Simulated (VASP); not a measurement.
# Ba4Ti4HO11 (a cell with a defect): electric field gradients with r2SCAN

The system is Ba4Ti4HO11 (a cell with a defect).

```
Ba Ti H O
1.0
    -4.00600    4.00600    4.00600
     4.00600   -4.00600    4.00600
     4.00600    4.00600   -4.00600
Ba Ti H O
4 4 1 11
Direct
  0.49791 0.49896 0.49896
  0.00000 0.00104 0.49896
  0.00000 0.49896 0.00104
  0.50209 0.00104 0.00104
  0.00000 0.98821 0.98821
  0.50000 0.50000 0.00000
  0.50000 0.00000 0.50000
  0.00000 0.51179 0.51179
  0.00000 0.25000 0.25000
  0.50000 0.75000 0.25000
  0.50000 0.25000 0.75000
  0.00000 0.75000 0.75000
  0.24684 0.00431 0.25114
  0.75316 0.49569 0.24886
  0.75316 0.00431 0.75747
  0.24684 0.49569 0.74253
  0.24684 0.25114 0.00431
  0.75316 0.75747 0.00431
  0.75316 0.24886 0.49569
  0.24684 0.74253 0.49569
```

- Program: VASP 6.6.1
- Task: electric field gradients
- Functional: r2SCAN
- Potentials or basis: VASP PAW PBE potentials, release 64 (Ba_sv, Ti_sv, H, O)
- Cutoff: 580 eV
- k mesh: 3 × 3 × 3
- Occupations: fermi-dirac, width 0.01 eV
- Spin: collinear spin
- Starting moments: [0.0, 0.0, 0.0, 0.0, 0.0, 0.0, 0.0, 0.0, 1.0, 0.0, 0.0, 0.0, 0.0, 0.0, 0.0, 0.0, 0.0, 0.0, 0.0, 0.0] μB
- Dipole correction: no
- Further INCAR settings: ALGO = Normal; EDIFF = 1e-07; NBANDS = 98

```json
{
 "Pressure": "1.3 GPa",
 "Largest force": "0.062 eV/Å",
 "Net moment": "0.33 μB per cell",
 "Site moments": "Ba +0.00; Ti +0.09, +0.07 (each value once); H -0.00; O -0.00, -0.01 (each value once) μB",
 "Largest electric field gradient by atom": "Ba +60.2; Ti +48.5, -14.4 (each value once); H +4.2; O +21.3, +25.0, +23.9 (each value once) V/Å²",
 "Valence electrons inside the program's atomic spheres": "Ba 7.99; Ti 10.20, 10.10 (each value once); H 0.57; O 5.06, 5.10 (each value once)"
}
```

Forces in eV/Å, atoms in the order of the input:
```
Ba   0.000  0.022  0.022
Ba   0.000  0.022 -0.022
Ba   0.000 -0.022  0.022
Ba   0.000 -0.022 -0.022
Ti  -0.002  0.000  0.000
Ti   0.000  0.000  0.000
Ti   0.000  0.000  0.000
Ti   0.002  0.000  0.000
H    0.000  0.000  0.000
O    0.000  0.000  0.000
O    0.000  0.000  0.000
O    0.000  0.000  0.000
O   -0.061 -0.008  0.000
O    0.061  0.008  0.000
O   -0.061  0.008  0.000
O    0.061 -0.008  0.000
O   -0.061  0.000 -0.008
O   -0.061  0.000  0.008
O    0.061  0.000  0.008
O    0.061  0.000 -0.008
```

Stress tensor (GPa, compression positive):
```
2.60 0.00 0.00
0.00 0.61 0.00
0.00 0.00 0.61
```

Levels at points of the mesh, in eV from the Fermi level:
Spin up:
| k point | band 76 | band 77 | band 78 | band 79 | band 80 | band 81 |
| --- | --- | --- | --- | --- | --- | --- |
| (0.00, 0.00, 0.00) | -2.92 | -2.79 | -0.34 | -0.34 | -0.30 | 1.07 |
Spin down:
```tsv
k point	band 75	band 76	band 77	band 78	band 79	band 80
(0.00, 0.00, 0.00)	-2.93	-2.93	-2.80	-0.24	-0.18	-0.18
```

Electric field gradients, principal values (V/Å²):
| atom | least | middle | greatest (by size) |
| --- | --- | --- | --- |
| 1 Ba | -26.245 | -34.000 | 60.245 |
| 2 Ba | -26.246 | -34.001 | 60.246 |
| 3 Ba | -26.246 | -34.001 | 60.246 |
| 4 Ba | -26.245 | -34.000 | 60.245 |
| 5 Ti | -24.268 | -24.269 | 48.538 |
| 6 Ti | 7.194 | 7.196 | -14.390 |
| 7 Ti | 7.194 | 7.196 | -14.390 |
| 8 Ti | -24.268 | -24.269 | 48.538 |
| 9 H | -2.115 | -2.117 | 4.232 |
| 10 O | -5.143 | -16.122 | 21.265 |
| 11 O | -5.143 | -16.122 | 21.265 |
| 12 O | -12.515 | -12.524 | 25.039 |
| 13 O | -3.510 | -20.352 | 23.862 |
| 14 O | -3.510 | -20.352 | 23.862 |
| 15 O | -3.511 | -20.352 | 23.863 |
| 16 O | -3.511 | -20.352 | 23.863 |
| 17 O | -3.510 | -20.352 | 23.862 |
| 18 O | -3.511 | -20.352 | 23.863 |
| 19 O | -3.510 | -20.352 | 23.862 |
| 20 O | -3.511 | -20.352 | 23.863 |

It took 12 min on 4 MPI ranks on AMD EPYC 7R13 Processor (Zen 3), with other jobs on the host, peak memory 0.85 GiB a rank.

Caveat: the k points lie up to 0.37 Å⁻¹ apart; without QUAD_EFG the Cq values of the log hold for a quadrupole moment of 1 mb, not for the nuclei; the PAW data sets were made with another functional, which shifts forces and pressure a little; spin-orbit coupling is left out, which moves the levels of the heavy elements; semilocal functionals often make such compounds metallic where correlation or magnetic order opens a gap, which also shifts bond lengths.
